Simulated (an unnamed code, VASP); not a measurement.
# One calculation of FePt, two programs

```
Pt Fe
1.0
     2.72350    0.00000    0.00000
     0.00000    2.72350    0.00000
     0.00000    0.00000    3.72000
Pt Fe
1 1
Direct
  0.50000 0.50000 0.50000
  0.00000 0.00000 0.00000
```

Alike in both runs: task relaxation of cell and atoms; functional LDA; k mesh 10 × 10 × 7; occupations fermi-dirac, width 0.05 eV; collinear spin.

```csv
,VASP,unnamed code
version,VASP 6.6.1,unnamed code
potentials or method,"VASP PAW LDA potentials, release 64 (Pt, Fe)",unnamed-code PAW
plane-wave cutoff (eV),600,420
valence electrons in the cell,18,34
```

|  | VASP | unnamed code | unnamed code less VASP |
| --- | --- | --- | --- |
| net moment per atom (μB) | 1.56 | 1.58 | +0.020 |
| size of the moment on the site where the two differ most (μB) | 2.71 | 2.78 | +0.071 |
| relaxed volume (Å³/atom) | 13.04 | 13.05 | +0.007 |
| relaxed length of the cell vector where the two differ most in proportion (Å) | 2.668 | 2.669 | +0.0008 |

LDA's correlation is that of Perdew and Zunger in VASP and of Perdew and Wang (1992) in the unnamed code. Site moments also hang on the region over which each program counts them. VASP's potentials hold 18 valence electrons a cell and the unnamed code's 34, so a difference there can come from the potentials and not from the codes.

Neither program's run includes spin-orbit coupling. Noted on the unnamed code's run: the plane-wave basis is chosen anew once the cell has moved, so the energies of steps on either side of that aren't comparable.

Cost of the runs:

|  | VASP | unnamed code |
| --- | --- | --- |
| wall time | not given | 47 s |
| run on | 1 core | 2 threads |
| processor | virtual AMD Turin | Intel Xeon at 2.5 GHz (Skylake/Cascade Lake) |
| launch command | `mpirun -np 1 vasp_std > vasp.out` | `dft run input.yaml --threads 2 --pin off --max-ram 5632MiB --backend cpu --events-out ev --progress --plain --runs-dir out` |

Each run was timed once on a host shared with other jobs, which can slow it. The unnamed code's time covers its whole relaxation, of 7 steps. The unnamed code was a development build. These times show the scale of the cost.
